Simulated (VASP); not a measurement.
SrErAs3, 5 atoms in the cell. Symmetry: P6/mmm, No. 191, hexagonal system. The conventional cell has a = 5.851 Å, b = 5.851 Å, c = 6.173 Å, α = 90.00°, β = 90.00°, γ = 120.00°. Within 3.9 Å of Sr (site symmetry 6/mmm) lie 6 As at 2.93 Å and 2 Er at 3.09 Å. Within 4.3 Å of Er (site symmetry 6/mmm) lie 2 Sr at 3.09 Å and 12 As at 4.25 Å. As (site symmetry mmm) has 4 As at 2.93 Å and 2 Sr at 2.93 Å within 3.9 Å. The cell was generated, and may not be a known phase.

* Program: VASP 6.6.1
* Task: single point
* Functional: PBE
* Potentials or basis: VASP PAW PBE potentials, release 64 (Sr_sv, Er_3, As), 4f in core
* Cutoff: 500 eV
* k mesh: 6 × 6 × 6
* Occupations: gaussian, width 0.1 eV
* Spin: no spin polarisation
* Dipole correction: no
* Further INCAR settings: ALGO = Normal; EDIFF = 1e-06; NBANDS = 25

Potentials or basis: VASP PAW PBE potentials, release 64 (Sr_sv, Er_3, As), 4f in core.

The run is started by

```bash
$ cat potpaw_PBE.64/Sr_sv/POTCAR potpaw_PBE.64/Er_3/POTCAR potpaw_PBE.64/As/POTCAR > POTCAR
$ mpirun -np 1 vasp_std > vasp.out
```

Hardware: 1 thread of Intel(R) Xeon(R) 6975P-C (Granite Rapids), with other jobs on the host.

Question: How long does it take, and how much memory?

Answer: Run time: 110 s on 1 thread of Intel(R) Xeon(R) 6975P-C (Granite Rapids), on a shared host, peak memory 0.38 GiB. Counts: scf iterations 16, k points 28.
